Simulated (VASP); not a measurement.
# WSe2 in VASP: single point with LDA

Aim: the single point of WSe2 with LDA.

Program: VASP 6.6.1. These are calculated values, not measurements. Logs are shortened: lines on timing, memory, paths and dates and some standing lists are left out, and cuts for length are marked.

### Step 1. The cell of the first run

The cell holds a slab with vacuum, 6 atoms: a = 3.249 Å, b = 3.249 Å, c = 23.628 Å, α = 90.00°, β = 90.00°, γ = 120.00°.

### Step 2. Single point, LDA (atom 1 (W) moved by -0.553 Å along [1 0 0] and +0.553 Å along [0 0 1])

Contents of INCAR:

```
SYSTEM = WSe2
ALGO     = Normal         ! electronic algorithm
EDIFF    = 1E-6           ! SCF threshold, eV
ENCUT    = 500            ! plane-wave cutoff, eV
GGA      = CA             ! functional
GGA_COMPAT= .False.      
ISIF     = 2              ! what is computed and relaxed
ISMEAR   = 0              ! smearing method
LASPH    = .True.         ! aspherical terms in the spheres
LCHARG   = .True.         ! write CHGCAR
LELF     = .True.         ! ELF
LREAL    = .False.        ! projectors in reciprocal space
LVHAR    = .True.       
LWAVE    = .False.        ! write WAVECAR
NBANDS   = 35             ! bands
NELM     = 120            ! most SCF steps
PREC     = Accurate       ! precision mode
SIGMA    = 0.05           ! smearing width, eV
```

Contents of KPOINTS:

```
k-points
0
Gamma
  9 9 2
  0 0 0
```

Contents of POSCAR:

```
WSe2
1.0
    3.2486079436      0.0000000000      0.0000000000
   -1.6243039718      2.8133770061      0.0000000000
    0.0000000000      0.0000000000     23.6283233151
W Se
2 4
Direct
    0.4963475609      0.3333333333      0.1588834826
    0.3333333333      0.6666666667      0.8645333292
    0.3333333333      0.6666666667      0.2058884835
    0.6666666667      0.3333333333      0.9351101390
    0.3333333333      0.6666666667      0.0648898610
    0.6666666667      0.3333333333      0.7941115165
```

Potentials or basis: VASP PAW LDA potentials, release 64 (W_sv, Se).

Run with:

```console
$ cat potpaw_LDA.64/W_sv/POTCAR potpaw_LDA.64/Se/POTCAR > POTCAR
$ mpirun -np 1 vasp_std > vasp.out
```

OUTCAR:

```text
SYSTEM = WSe2
   EDIFF = 1E-6
   ENCUT = 500
   GGA = CA
   ISIF = 2
   ISMEAR = 0
   LASPH = .True.
   LREAL = .False.
   NELM = 120
   PREC = Accurate

 ion  position               nearest neighbor table
   1  0.496  0.333  0.159-   3 1.81   3 2.25   3 2.62   5 2.64   5 2.96
   2  0.333  0.667  0.865-   6 2.51   6 2.51   6 2.51   4 2.51   4 2.51   4 2.51
   3  0.333  0.667  0.206-   1 1.81   1 2.25   1 2.62
   4  0.667  0.333  0.935-   2 2.51   2 2.51   2 2.51
   5  0.333  0.667  0.065-   1 2.64   1 2.96
   6  0.667  0.333  0.794-   2 2.51   2 2.51   2 2.51

  LATTYP: Found a hexagonal cell.
 ALAT       =     3.2486079436
 C/A-ratio  =     7.2733686937

  Lattice vectors:

 A1 = (   3.2486079436,   0.0000000000,   0.0000000000)
 A2 = (  -1.6243039718,   2.8133770061,   0.0000000000)
 A3 = (   0.0000000000,   0.0000000000,  23.6283233151)

Analysis of symmetry for initial positions (statically):
=====================================================================
 Subroutine PRICEL returns:
 Original cell was already a primitive cell.

 Routine SETGRP: Setting up the symmetry group for a
 hexagonal supercell.

 Subroutine GETGRP returns: Found  1 space group operations
 (whereof  1 operations were pure point group operations)
 out of a pool of 24 trial point group operations.

The static configuration has the point symmetry C_1 .

Analysis of symmetry for dynamics (positions and initial velocities):
=====================================================================
 Subroutine PRICEL returns:
 Original cell was already a primitive cell.

 Routine SETGRP: Setting up the symmetry group for a
 hexagonal supercell.

 Subroutine GETGRP returns: Found  1 space group operations
 (whereof  1 operations were pure point group operations)
 out of a pool of 24 trial point group operations.

The dynamic configuration has the point symmetry C_1 .

 Subroutine INISYM returns: Found  1 space group operations
 (whereof  1 operations are pure point group operations),
 and found     1 'primitive' translations

----------------------------------------------------------------------------------------

                                     Primitive cell

  volume of cell :     215.9525

  direct lattice vectors                    reciprocal lattice vectors
     3.248607944  0.000000000  0.000000000     0.307824156  0.177722360  0.000000000
    -1.624303972  2.813377006  0.000000000     0.000000000  0.355444719  0.000000000
     0.000000000  0.000000000 23.628323315     0.000000000  0.000000000  0.042322089

  length of vectors
     3.248607944  3.248607944 23.628323315     0.355444719  0.355444719  0.042322089

  position of ions in fractional coordinates (direct lattice)
     0.496347561  0.333333333  0.158883483
     0.333333333  0.666666667  0.864533329
     0.333333333  0.666666667  0.205888483
     0.666666667  0.333333333  0.935110139
     0.333333333  0.666666667  0.064889861
     0.666666667  0.333333333  0.794111517

  ion indices of the primitive-cell ions
   primitive index   ion index
                 1           1
                 2           2
                 3           3
                 4           4
                 5           5
                 6           6

----------------------------------------------------------------------------------------

 KPOINTS: k-points

Automatic generation of k-mesh.
 Grid dimensions read from file:
 generate k-points for:    9    9    2

 Generating k-lattice:

  Cartesian coordinates                     Fractional coordinates (reciprocal lattice)
     0.034202684  0.019746929  0.000000000     0.111111111 -0.000000000  0.000000000
     0.000000000  0.039493858  0.000000000     0.000000000  0.111111111  0.000000000
     0.000000000  0.000000000  0.021161044     0.000000000  0.000000000  0.500000000

  Length of vectors
     0.039493858  0.039493858  0.021161044

  Shift w.r.t. Gamma in fractional coordinates (k-lattice)
     0.000000000  0.000000000  0.000000000

 Subroutine IBZKPT returns following result:
 ===========================================

 Found     82 irreducible k-points:

 Following reciprocal coordinates:
            Coordinates               Weight
  0.000000  0.000000  0.000000      1.000000
  0.111111  0.000000  0.000000      2.000000
  0.000000  0.111111  0.000000      2.000000
 -0.111111  0.111111  0.000000      2.000000
  0.222222  0.000000  0.000000      2.000000
  0.000000  0.222222  0.000000      2.000000
[... 16 lines left out ...]
  0.333333  0.111111  0.000000      2.000000
 -0.111111  0.444444  0.000000      2.000000
 [... further k-points ...]
   k-points           NKPTS =     82   k-points in BZ     NKDIM =     82   number of bands    NBANDS=     35
   number of dos      NEDOS =    301   number of ions     NIONS =      6
   total plane-waves  NPLWV = 103680
   dimension x,y,z NGX =    24 NGY =   24 NGZ =  180
   dimension x,y,z NGXF=    48 NGYF=   48 NGZF=  360
   ions per type =               2   4
   NGX,Y,Z   is equivalent  to a cutoff of  12.28, 12.28, 12.66 a.u.
   NGXF,Y,Z  is equivalent  to a cutoff of  24.56, 24.56, 25.33 a.u.
 SYSTEM =  WSe2
   PREC   = accura    normal or accurate (medium, high low for compatibility)
   ISTART =      0    job   : 0-new  1-cont  2-samecut
   ICHARG =      2    charge: 1-file 2-atom 10-const
   ISPIN  =      1    spin polarized calculation?
   LNONCOLLINEAR =      F non collinear calculations
   LSORBIT =      F    spin-orbit coupling
   LASPH  =      T    aspherical Exc in radial PAW
   ENCUT  =  500.0 eV  36.75 Ry    6.06 a.u.   5.92  5.92 43.08*2*pi/ulx,y,z
   NELM   =    120;   NELMIN=  2; NELMDL= -5     # of ELM steps
   EDIFF  = 0.1E-05   stopping-criterion for ELM
   LREAL  =      F    real-space projection
   EDIFFG = 0.1E-04   stopping-criterion for IOM
   NSW    =      0    number of steps for IOM
   IBRION =     -1    ionic relax: 0-MD 1-quasi-New 2-CG
   NFREE  =      0    steps in history (QN), initial steepest desc. (CG)
   ISIF   =      2    stress and relaxation
   ISYM   =      2    0-nonsym 1-usesym 2-fastsym
   POTIM  = 0.5000    time-step for ionic-motion
   TEBEG  =    0.0;   TEEND  =   0.0 temperature during run
   PSTRESS=    0.0 pullay stress
   NELECT =      52.0000    total number of electrons
   NUPDOWN=      -1.0000    fix difference up-down
   EMIN   =  10.00;   EMAX   =-10.00  energy-range for DOS
   EFERMI =   0.00;   METHOD = LEGACY
   ISMEAR =     0;   SIGMA  =   0.05  broadening in eV -4-tet -1-fermi 0-gaus
   EFERMI_NEDOS =   21; number of points for ismear=-14 and -15
   IALGO  =     38    algorithm
   IMIX   =      4    mixing-type and parameters
     AMIX     =   0.40;   BMIX     =  1.00
     AMIX_MAG =   1.60;   BMIX_MAG =  1.00
  volume/ion in A,a.u.               =      35.99       242.89
  Fermi-wavevector in a.u.,A,eV,Ry     =   1.018490  1.924666 14.113608  1.037321
  Thomas-Fermi vector in A             =   2.151950
   LORBIT       =      0    0 simple, 1 ext, 2 COOP (PROOUT), +10 PAW based schemes
   GGA     = CA    functional components
   LHFCALC =     F    Hartree Fock is set to
   AEXX    =    0.0000 exact exchange contribution
   IVDW    =     0    specifies the selected vdW correction
   LEPSILON=     F    determine dielectric tensor
   LRPA    =     F    only Hartree local field effects (RPA)
 non-spin polarized calculation
 Gauss-broadening in eV      SIGMA  =   0.05
  energy-cutoff  :      500.00
  volume of cell :      215.95
 maximum number of plane-waves:      5516
   NGX = 11   NGY = 11   NGZ = 87

 number of electron      51.9999998 magnetization

 Free energy of the ion-electron system (eV)
  ---------------------------------------------------
  ext. energy  EPLUGINS =         0.00000000
  ---------------------------------------------------
  free energy    TOTEN  =       -39.21055869 eV

  energy without entropy =      -39.20834760  energy(sigma->0) =      -39.20945315

 E-fermi :   1.8185     XC(G=0):  -6.5166

 val. band max:        1.8139111867   @ k =   0.0000   0.2222   0.5000
 cond. band min:       1.8485540513   @ k =   0.4444   0.1111   0.5000
 fundamental gap:      0.0346428647
 Fermi energy:         1.8185171129

 k-point     1 :       0.0000    0.0000    0.0000
  band No.  band energies     occupation
      1     -72.1105      2.00000
      2     -72.0560      2.00000
      3     -37.6624      2.00000
      4     -36.6636      2.00000
      5     -36.6426      2.00000
      6     -36.4831      2.00000
[... 27 lines left out ...]
     34       5.5000      0.00000
     35       5.9167      0.00000

 k-point     2 :       0.1111    0.0000    0.0000
  band No.  band energies     occupation
      1     -72.1090      2.00000
      2     -72.0543      2.00000
      3     -37.6676      2.00000
      4     -36.6572      2.00000
      5     -36.6428      2.00000
      6     -36.5155      2.00000
[... 27 lines left out ...]
     34       5.7664      0.00000
     35       6.2488      0.00000

 k-point     3 :       0.0000    0.1111    0.0000
  band No.  band energies     occupation
      1     -72.1090      2.00000
      2     -72.0538      2.00000
      3     -37.6817      2.00000
      4     -36.6572      2.00000
      5     -36.6554      2.00000
      6     -36.5150      2.00000
[... 27 lines left out ...]
     34       5.5897      0.00000
     35       6.2094      0.00000

 k-point     4 :      -0.1111    0.1111    0.0000
  band No.  band energies     occupation
      1     -72.1090      2.00000
      2     -72.0536      2.00000
      3     -37.6905      2.00000
      4     -36.6572      2.00000
      5     -36.6546      2.00000
      6     -36.5158      2.00000
[... 27 lines left out ...]
     34       5.5829      0.00000
     35       6.2097      0.00000

 k-point     5 :       0.2222    0.0000    0.0000
  band No.  band energies     occupation
      1     -72.1051      2.00000
      2     -72.0500      2.00000
      3     -37.6817      2.00000
      4     -36.6432      2.00000
      5     -36.6411      2.00000
      6     -36.5977      2.00000
[... 638 lines left out ...]
 k-point    22 :       0.3333   -0.1111    0.0000
  band No.  band energies     occupation
      1     -72.1022      2.00000
      2     -72.0458      2.00000
      3     -37.7266      2.00000
      4     -36.6526      2.00000
      5     -36.6507      2.00000
      6     -36.6287      2.00000
[... 27 lines left out ...]
     34       6.3999      0.00000
     35       7.1457      0.00000

 k-point    23 :       0.3333    0.1111    0.0000
  band No.  band energies     occupation
      1     -72.0986      2.00000
      2     -72.0421      2.00000
      3     -37.7173      2.00000
      4     -36.7196      2.00000
      5     -36.6596      2.00000
      6     -36.6135      2.00000
[... 27 lines left out ...]
     34       5.8497      0.00000
     35       7.2015      0.00000

 k-point    24 :      -0.1111    0.4444    0.0000
  band No.  band energies     occupation
      1     -72.0986      2.00000
      2     -72.0380      2.00000
      3     -37.8550      2.00000
      4     -36.7294      2.00000
      5     -36.7193      2.00000
      6     -36.6135      2.00000
[... 27 lines left out ...]
     34       5.9129      0.00000
     35       6.8423      0.00000

 [... further k-points ...]

------------------------ aborting loop because EDIFF is reached ----------------------------------------

  FORCE on cell =-STRESS in cart. coord.  units (eV):
  Direction    XX          YY          ZZ          XY          YZ          ZX
  --------------------------------------------------------------------------------------
  -------------------------------------------------------------------------------------
  Total       19.6238065     20.1037162     20.2694768    -18.5816716     14.1202512    -18.8285764
  in kB      145.5913905    149.1518989    150.3816965   -137.8596663    104.7598490   -139.6914825
  external PRESSURE =     148.3749953 kB  Pullay stress =       0.0000000 kB

 VOLUME and BASIS-vectors are now :
 -----------------------------------------------------------------------------
  energy-cutoff  :      500.00
  volume of cell :      215.95
      direct lattice vectors                 reciprocal lattice vectors
     3.248607944  0.000000000  0.000000000     0.307824156  0.177722360  0.000000000
    -1.624303972  2.813377006  0.000000000     0.000000000  0.355444719  0.000000000
     0.000000000  0.000000000 23.628323315     0.000000000  0.000000000  0.042322089

 POSITION                                       TOTAL-FORCE (eV/Angst)
 -----------------------------------------------------------------------------------
      1.07100      0.93779      3.75415        17.633895    -11.847047    -22.588777
     -0.00000      1.87558     20.42747        -0.004401     -0.003134      0.002245
     -0.00000      1.87558      4.86480       -17.430235     12.132970     21.049395
      1.62430      0.93779     22.09508        -0.014334      0.000185      0.122292
     -0.00000      1.87558      1.53324        -0.182778     -0.283644      1.529390
      1.62430      0.93779     18.76352        -0.002147      0.000670     -0.114544
 -----------------------------------------------------------------------------------
    total drift:                                0.000286      0.000024     -0.000227

  FREE ENERGIE OF THE ION-ELECTRON SYSTEM (eV)
  ---------------------------------------------------
  free  energy   TOTEN  =       -39.2105586886 eV

  energy  without entropy=      -39.2083476039  energy(sigma->0) =      -39.20945315
```

Wall time 16 min (1 thread of Oxide Virtual Turin-like, shared host); peak memory 0.54 GiB.

What came out:

```yaml
Free_energy: -39.2106 eV
Largest_force: 31.009 eV/Å
Band_gap_on_the_k_mesh: zero (bands 26 and 27 overlap by 0.75 eV)
```

Forces on the atoms (eV/Å):
```
W    17.634 -11.847 -22.589
W    -0.004  -0.003   0.002
Se  -17.430  12.133  21.049
Se   -0.014   0.000   0.122
Se   -0.183  -0.284   1.529
Se   -0.002   0.001  -0.115
```

Caveat: the cell differs from its parent crystal (atom 1 (W) moved by -0.553 Å along [1 0 0] and +0.553 Å along [0 0 1]); atoms lie so close that the PAW spheres overlap strongly, which falsifies energies and pressures; there is no dipole correction, which matters where the two faces differ; spin-orbit coupling is left out, which moves the levels of the heavy elements.

The gap in the log of VASP goes by the Fermi energy; the results here count the filled bands.